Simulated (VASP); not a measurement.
**Zr9N8 (a cell with a defect): single point with PBEsol**

Zr9N8 (a cell with a defect):

```
CELL_PARAMETERS angstrom
0.00000 4.53700 4.53700
4.53700 0.00000 4.53700
4.53700 4.53700 0.00000
ATOMIC_POSITIONS crystal
Zr 0.98706 0.00778 0.02949
Zr 0.99612 0.97315 0.50846
Zr 0.99963 0.48576 0.02418
Zr 0.93432 0.65334 0.45691
Zr 0.50335 0.97150 0.02255
Zr 0.52485 0.98070 0.49161
Zr 0.48276 0.49068 0.02422
Zr 0.51320 0.45014 0.51195
Zr 0.08800 0.25472 0.56832
N 0.30000 0.20813 0.21988
N 0.27466 0.21956 0.77065
N 0.29059 0.72160 0.25387
N 0.25377 0.74758 0.75201
N 0.75705 0.23338 0.27638
N 0.73024 0.22114 0.77930
N 0.73027 0.75734 0.23885
N 0.73729 0.73465 0.78109
```

| Item | Value |
| --- | --- |
| Program | VASP 6.6.1 |
| Task | single point |
| Functional | PBEsol |
| Potentials or basis | VASP PAW PBE potentials, release 64 (Zr_sv, N) |
| Cutoff | 520 eV |
| k mesh | 3 × 3 × 3 |
| Occupations | fermi-dirac, width 0.05 eV |
| Spin | no spin polarisation |

The pressure is 48.6 GPa and the largest force is 2.853 eV/Å. The band gap on the k mesh is zero (bands 74 and 75 overlap by 0.10 eV).

Forces on the atoms (eV/Å):
```
Zr  -1.523  0.889 -0.797
Zr  -0.949  1.143 -0.445
Zr  -0.647 -0.052  0.489
Zr  -1.594  0.654  0.870
Zr  -1.939 -1.840  0.997
Zr   0.768  0.624 -0.482
Zr  -1.594  0.053  0.918
Zr   2.559  0.199  0.976
Zr   0.245 -0.147 -0.092
N    1.203 -0.754 -1.011
N    1.086  1.097  0.019
N    1.481 -1.242 -0.240
N    0.176  0.244 -0.567
N   -0.443 -2.270  0.784
N    0.333 -0.134 -0.540
N   -0.885  0.589 -0.374
N    1.724  0.949 -0.504
```

Stress tensor (GPa, compression positive):
```
57.25 -5.82  5.26
-5.82 46.70 -3.14
 5.26 -3.14 41.95
```

Levels at points of the mesh, in eV from the Fermi level:
| k point | band 70 | band 71 | band 72 | band 73 | band 74 | band 75 | band 76 | band 77 | band 78 | band 79 |
| --- | --- | --- | --- | --- | --- | --- | --- | --- | --- | --- |
| (0.00, 0.00, 0.00) | -2.41 | -2.34 | -0.81 | -0.68 | -0.24 | 0.08 | 0.69 | 0.94 | 1.87 | 2.04 |

It took 6.8 min on 1 thread of Intel(R) Xeon(R) 6975P-C (Granite Rapids) (shared host), peak memory 0.39 GiB.

Caveat: the k points lie up to 0.40 Å⁻¹ apart; the PAW data sets were made with another functional, which shifts forces and pressure a little.
